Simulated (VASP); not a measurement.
# GaAs (F-43m) in VASP: relaxation of cell and atoms with LDA

Aim: the relaxation of cell and atoms of GaAs with LDA.

All numbers are computed with VASP 6.6.1; they aren't measurements. Logs are shortened: lines on timing, memory, paths and dates and some standing lists are left out, and cuts for length are marked.

### Step 1. The cell of the first run

The structure is cubic, space group F-43m (No. 216). Conventional cell: a = 5.603 Å, b = 5.603 Å, c = 5.603 Å, α = 90.00°, β = 90.00°, γ = 90.00°. Within 3.2 Å of Ga (site symmetry -43m) lie 4 As at 2.43 Å. As (site symmetry -43m) has 4 Ga at 2.43 Å within 3.2 Å.

### Step 2. Relaxation of cell and atoms, LDA

The input, INCAR:

```
PREC = Accurate ; ENCUT = 500
EDIFF = 1E-7 ; ISMEAR = 0
SIGMA = 0.02 ; LREAL = F
LASPH = T ; NELM = 120
ALGO = Normal ; ISIF = 3
LWAVE = F ; LCHARG = F
IBRION = 2 ; NSW = 100
EDIFFG = -0.002 ; GGA_COMPAT = F
NELMIN = 4
```

The input, KPOINTS:

```
Automatic mesh
0
Gamma
  12 12 12
```

The input, POSCAR:

```
GaAs
1.0
    0.0000000000      2.8016907862      2.8016907862
    2.8016907862      0.0000000000      2.8016907862
    2.8016907862      2.8016907862      0.0000000000
Ga As
1 1
Direct
    0.0000000000      0.0000000000      0.0000000000
    0.2500000000      0.2500000000      0.2500000000
```

Potentials or basis: VASP PAW LDA potentials, release 64 (Ga_d, As).

The run is started by

```console
$ cat potpaw_LDA.64/Ga_d/POTCAR potpaw_LDA.64/As/POTCAR > POTCAR
$ mpirun -np 1 vasp_std > vasp.out
```

OUTCAR:

```text
PREC = Accurate
   ENCUT = 500
   EDIFF = 1E-7
   ISMEAR = 0
   LREAL = F
   LASPH = T
   NELM = 120
   ISIF = 3
   IBRION = 2
   NSW = 100
   EDIFFG = -0.002
   NELMIN = 4

 ion  position               nearest neighbor table
   1  0.000  0.000  0.000-   2 2.43   2 2.43   2 2.43   2 2.43
   2  0.250  0.250  0.250-   1 2.43   1 2.43   1 2.43   1 2.43

  LATTYP: Found a face centered cubic cell.
 ALAT       =     5.6033815724

  Lattice vectors:

 A1 = (   0.0000000000,   2.8016907862,   2.8016907862)
 A2 = (   2.8016907862,   0.0000000000,   2.8016907862)
 A3 = (   2.8016907862,   2.8016907862,   0.0000000000)

Analysis of symmetry for initial positions (statically):
=====================================================================
 Subroutine PRICEL returns:
 Original cell was already a primitive cell.

 Routine SETGRP: Setting up the symmetry group for a
 face centered cubic supercell.

 Subroutine GETGRP returns: Found 24 space group operations
 (whereof 24 operations were pure point group operations)
 out of a pool of 48 trial point group operations.

The static configuration has the point symmetry T_d .

Analysis of symmetry for dynamics (positions and initial velocities):
=====================================================================
 Subroutine PRICEL returns:
 Original cell was already a primitive cell.

 Routine SETGRP: Setting up the symmetry group for a
 face centered cubic supercell.

 Subroutine GETGRP returns: Found 24 space group operations
 (whereof 24 operations were pure point group operations)
 out of a pool of 48 trial point group operations.

The dynamic configuration has the point symmetry T_d .

 Subroutine INISYM returns: Found 24 space group operations
 (whereof 24 operations are pure point group operations),
 and found     1 'primitive' translations

----------------------------------------------------------------------------------------

                                     Primitive cell

  volume of cell :      43.9836

  direct lattice vectors                    reciprocal lattice vectors
     0.000000000  2.801690786  2.801690786    -0.178463663  0.178463663  0.178463663
     2.801690786  0.000000000  2.801690786     0.178463663 -0.178463663  0.178463663
     2.801690786  2.801690786  0.000000000     0.178463663  0.178463663 -0.178463663

  length of vectors
     3.962189107  3.962189107  3.962189107     0.309108131  0.309108131  0.309108131

  position of ions in fractional coordinates (direct lattice)
     0.000000000  0.000000000  0.000000000
     0.250000000  0.250000000  0.250000000

  ion indices of the primitive-cell ions
   primitive index   ion index
                 1           1
                 2           2

----------------------------------------------------------------------------------------

 KPOINTS: Automatic mesh

Automatic generation of k-mesh.
 Grid dimensions read from file:
 generate k-points for:   12   12   12

 Generating k-lattice:

  Cartesian coordinates                     Fractional coordinates (reciprocal lattice)
    -0.014871972  0.014871972  0.014871972     0.083333333  0.000000000  0.000000000
     0.014871972 -0.014871972  0.014871972     0.000000000  0.083333333  0.000000000
     0.014871972  0.014871972 -0.014871972     0.000000000  0.000000000  0.083333333

  Length of vectors
     0.025759011  0.025759011  0.025759011

  Shift w.r.t. Gamma in fractional coordinates (k-lattice)
     0.000000000  0.000000000  0.000000000

 Subroutine IBZKPT returns following result:
 ===========================================

 Found     72 irreducible k-points:

 Following reciprocal coordinates:
            Coordinates               Weight
  0.000000  0.000000  0.000000      1.000000
  0.083333  0.000000  0.000000      8.000000
  0.166667  0.000000  0.000000      8.000000
  0.250000  0.000000  0.000000      8.000000
  0.333333  0.000000  0.000000      8.000000
  0.416667  0.000000  0.000000      8.000000
[... 16 lines left out ...]
  0.500000  0.166667  0.000000     24.000000
 -0.416667  0.166667  0.000000     24.000000
 [... further k-points ...]
   k-points           NKPTS =     72   k-points in BZ     NKDIM =     72   number of bands    NBANDS=     13
   number of dos      NEDOS =    301   number of ions     NIONS =      2
   total plane-waves  NPLWV =  27000
   dimension x,y,z NGX =    30 NGY =   30 NGZ =   30
   dimension x,y,z NGXF=    60 NGYF=   60 NGZF=   60
   ions per type =               1   1
   NGX,Y,Z   is equivalent  to a cutoff of  12.59, 12.59, 12.59 a.u.
   NGXF,Y,Z  is equivalent  to a cutoff of  25.17, 25.17, 25.17 a.u.
 SYSTEM =  unknown system
   PREC   = accura    normal or accurate (medium, high low for compatibility)
   ISTART =      0    job   : 0-new  1-cont  2-samecut
   ICHARG =      2    charge: 1-file 2-atom 10-const
   ISPIN  =      1    spin polarized calculation?
   LNONCOLLINEAR =      F non collinear calculations
   LSORBIT =      F    spin-orbit coupling
   LASPH  =      T    aspherical Exc in radial PAW
   ENCUT  =  500.0 eV  36.75 Ry    6.06 a.u.   7.22  7.22  7.22*2*pi/ulx,y,z
   NELM   =    120;   NELMIN=  4; NELMDL= -5     # of ELM steps
   EDIFF  = 0.1E-06   stopping-criterion for ELM
   LREAL  =      F    real-space projection
   EDIFFG = -.2E-02   stopping-criterion for IOM
   NSW    =    100    number of steps for IOM
   IBRION =      2    ionic relax: 0-MD 1-quasi-New 2-CG
   NFREE  =      1    steps in history (QN), initial steepest desc. (CG)
   ISIF   =      3    stress and relaxation
   ISYM   =      2    0-nonsym 1-usesym 2-fastsym
   POTIM  = 0.5000    time-step for ionic-motion
   TEBEG  =    0.0;   TEEND  =   0.0 temperature during run
   PSTRESS=    0.0 pullay stress
   NELECT =      18.0000    total number of electrons
   NUPDOWN=      -1.0000    fix difference up-down
   EMIN   =  10.00;   EMAX   =-10.00  energy-range for DOS
   EFERMI =   0.00;   METHOD = LEGACY
   ISMEAR =     0;   SIGMA  =   0.02  broadening in eV -4-tet -1-fermi 0-gaus
   EFERMI_NEDOS =   21; number of points for ismear=-14 and -15
   IALGO  =     38    algorithm
   IMIX   =      4    mixing-type and parameters
     AMIX     =   0.40;   BMIX     =  1.00
     AMIX_MAG =   1.60;   BMIX_MAG =  1.00
  volume/ion in A,a.u.               =      21.99       148.41
  Fermi-wavevector in a.u.,A,eV,Ry     =   1.215445  2.296859 20.099990  1.477308
  Thomas-Fermi vector in A             =   2.350832
   LORBIT       =      0    0 simple, 1 ext, 2 COOP (PROOUT), +10 PAW based schemes
   GGA     = CA    functional components
   LHFCALC =     F    Hartree Fock is set to
   AEXX    =    0.0000 exact exchange contribution
   IVDW    =     0    specifies the selected vdW correction
   LEPSILON=     F    determine dielectric tensor
   LRPA    =     F    only Hartree local field effects (RPA)
 conjugate gradient relaxation of ions
 non-spin polarized calculation
 Gauss-broadening in eV      SIGMA  =   0.02
  energy-cutoff  :      500.00
  volume of cell :       43.98
 maximum number of plane-waves:      1139
 NGX is ok and might be reduce to    30

--------------------------------------- Ionic step        1  -------------------------------------------

 number of electron      18.0000013 magnetization

 Free energy of the ion-electron system (eV)
  ---------------------------------------------------
  ext. energy  EPLUGINS =         0.00000000
  ---------------------------------------------------
  free energy    TOTEN  =        -9.64197154 eV

  energy without entropy =       -9.64197154  energy(sigma->0) =       -9.64197154

 E-fermi :   4.1558     XC(G=0): -10.0313

 val. band max:        4.0596009250   @ k =   0.0000   0.0000   0.0000
 cond. band min:       4.5950726341   @ k =   0.0000   0.0000   0.0000
 fundamental gap:      0.5354717090
 Fermi energy:         4.1557500474

 k-point     1 :       0.0000    0.0000    0.0000
  band No.  band energies     occupation
      1     -10.9182      2.00000
      2     -10.9182      2.00000
      3     -10.9182      2.00000
      4     -10.8333      2.00000
      5     -10.8333      2.00000
      6      -8.9001      2.00000
      7       4.0596      2.00000
      8       4.0596      2.00000
      9       4.0596      2.00000
     10       4.5951      0.00000
     11       7.7405      0.00000
     12       7.7405      0.00000
     13       7.7405      0.00000

 k-point     2 :       0.0833    0.0000    0.0000
  band No.  band energies     occupation
      1     -10.9250      2.00000
      2     -10.9164      2.00000
      3     -10.9164      2.00000
      4     -10.8334      2.00000
      5     -10.8334      2.00000
      6      -8.8152      2.00000
      7       2.8207      2.00000
      8       3.9398      2.00000
      9       3.9398      2.00000
     10       5.4360      0.00000
     11       7.8992      0.00000
     12       7.9161      0.00000
     13       7.9161      0.00000
[... 473 lines left out ...]
 VOLUME and BASIS-vectors are now :
 -----------------------------------------------------------------------------
  energy-cutoff  :      500.00
  volume of cell :       44.18
      direct lattice vectors                 reciprocal lattice vectors
     0.000000000  2.805772486  2.805772486    -0.178204043  0.178204043  0.178204043
     2.805772486  0.000000000  2.805772486     0.178204043 -0.178204043  0.178204043
     2.805772486  2.805772486 -0.000000000     0.178204043  0.178204043 -0.178204043

 POSITION                                       TOTAL-FORCE (eV/Angst)
 -----------------------------------------------------------------------------------
      0.00000      2.80577      2.80577        -0.000000     -0.000000     -0.000000
      1.40289      1.40289      1.40289         0.000000      0.000000      0.000000
 -----------------------------------------------------------------------------------
    total drift:                               -0.000001     -0.000001     -0.000000

  FREE ENERGIE OF THE ION-ELECTRON SYSTEM (eV)
  ---------------------------------------------------
  free  energy   TOTEN  =        -9.6421478097 eV

  energy  without entropy=       -9.6421478097  energy(sigma->0) =       -9.64214781

--------------------------------------- Ionic step        5  -------------------------------------------

 number of electron      18.0000011 magnetization

 Free energy of the ion-electron system (eV)
  ---------------------------------------------------
  ext. energy  EPLUGINS =         0.00000000
  ---------------------------------------------------
  free energy    TOTEN  =        -9.64214829 eV

  energy without entropy =       -9.64214829  energy(sigma->0) =       -9.64214829

 E-fermi :   4.1038     XC(G=0): -10.0125

 val. band max:        4.0181073068   @ k =   0.0000   0.0000   0.0000
 cond. band min:       4.5213786077   @ k =   0.0000   0.0000   0.0000
 fundamental gap:      0.5032713008
 Fermi energy:         4.1037824294

 k-point     1 :       0.0000    0.0000    0.0000
  band No.  band energies     occupation
      1     -10.9512      2.00000
      2     -10.9512      2.00000
      3     -10.9512      2.00000
      4     -10.8674      2.00000
      5     -10.8674      2.00000
      6      -8.9104      2.00000
      7       4.0181      2.00000
      8       4.0181      2.00000
      9       4.0181      2.00000
     10       4.5214      0.00000
     11       7.6981      0.00000
     12       7.6981      0.00000
     13       7.6981      0.00000

 k-point     2 :       0.0833    0.0000    0.0000
  band No.  band energies     occupation
      1     -10.9579      2.00000
      2     -10.9494      2.00000
      3     -10.9494      2.00000
      4     -10.8675      2.00000
      5     -10.8675      2.00000
      6      -8.8259      2.00000
      7       2.7740      2.00000
      8       3.8992      2.00000
      9       3.8992      2.00000
     10       5.3714      0.00000
     11       7.8537      0.00000
     12       7.8727      0.00000
     13       7.8727      0.00000
[... 365 lines left out ...]
 VOLUME and BASIS-vectors are now :
 -----------------------------------------------------------------------------
  energy-cutoff  :      500.00
  volume of cell :       44.17
      direct lattice vectors                 reciprocal lattice vectors
     0.000000000  2.805637586  2.805637586    -0.178212611  0.178212611  0.178212611
     2.805637586  0.000000000  2.805637586     0.178212611 -0.178212611  0.178212611
     2.805637586  2.805637586 -0.000000000     0.178212611  0.178212611 -0.178212611

 POSITION                                       TOTAL-FORCE (eV/Angst)
 -----------------------------------------------------------------------------------
      0.00000      0.00000      0.00000        -0.000000     -0.000000     -0.000000
      1.40282      1.40282      1.40282         0.000000      0.000000      0.000000
 -----------------------------------------------------------------------------------
    total drift:                               -0.000001     -0.000001     -0.000000

  FREE ENERGIE OF THE ION-ELECTRON SYSTEM (eV)
  ---------------------------------------------------
  free  energy   TOTEN  =        -9.6421482873 eV

  energy  without entropy=       -9.6421482873  energy(sigma->0) =       -9.64214829

 reached required accuracy - stopping structural energy minimisation
```

Run time: 2.5 min. Hardware: 1 thread of Intel Xeon 8481C, shared host; peak memory 0.18 GiB.

What came out:

```
Free energy                           : -9.6421 eV
Relaxed volume                        : 22.08 Å³/atom
Relaxed cell                          : a = 3.968 Å, b = 3.968 Å, c = 3.968 Å, α = 60.00°, β = 60.00°, γ = 60.00°
Space group after relaxing (to 0.1 Å) : F-43m (No. 216)
Energy gained by relaxing             : 0.1 meV/atom
Ionic steps                           : 5
Pressure after relaxing               : 0.0 GPa
Band gap on the k mesh                : 0.50 eV
```

Step by step:
| step | energy change (eV) | largest force (eV/Å) | pressure (GPa) | volume (Å³) |
| --- | --- | --- | --- | --- |
| 1 | 0.0000 | 0.0000 | 0.32 | 43.98 |
| 2 | -0.0001 | 0.0000 | -0.15 | 44.26 |
| 3 | -0.0002 | 0.0000 | 0.02 | 44.17 |
| 4 | -0.0002 | 0.0000 | -0.03 | 44.18 |
| 5 | -0.0002 | 0.0000 | 0.01 | 44.17 |

Final structure:
```
CELL_PARAMETERS angstrom
0.00000 2.80564 2.80564
2.80564 0.00000 2.80564
2.80564 2.80564 0.00000
ATOMIC_POSITIONS crystal
Ga 0.00000 0.00000 0.00000
As 0.25000 0.25000 0.25000
```

Levels at points of the mesh, in eV from the valence-band top:
```csv
k point,band 5,band 6,band 7,band 8,band 9,band 10,band 11,band 12,band 13
"(0.00, 0.00, 0.00)",-14.89,-12.93,0.00,0.00,0.00,0.50,3.68,3.68,3.68
"(0.50, 0.00, 0.00)",-14.88,-11.09,-6.82,-1.18,-1.18,0.93,4.59,4.59,7.59
"(0.50, 0.50, 0.00)",-14.87,-10.32,-6.98,-2.77,-2.77,1.30,1.54,10.22,10.22
```

Caveat: semilocal functionals underestimate gaps, and a narrow one can read as zero. A k mesh can miss the band edges.
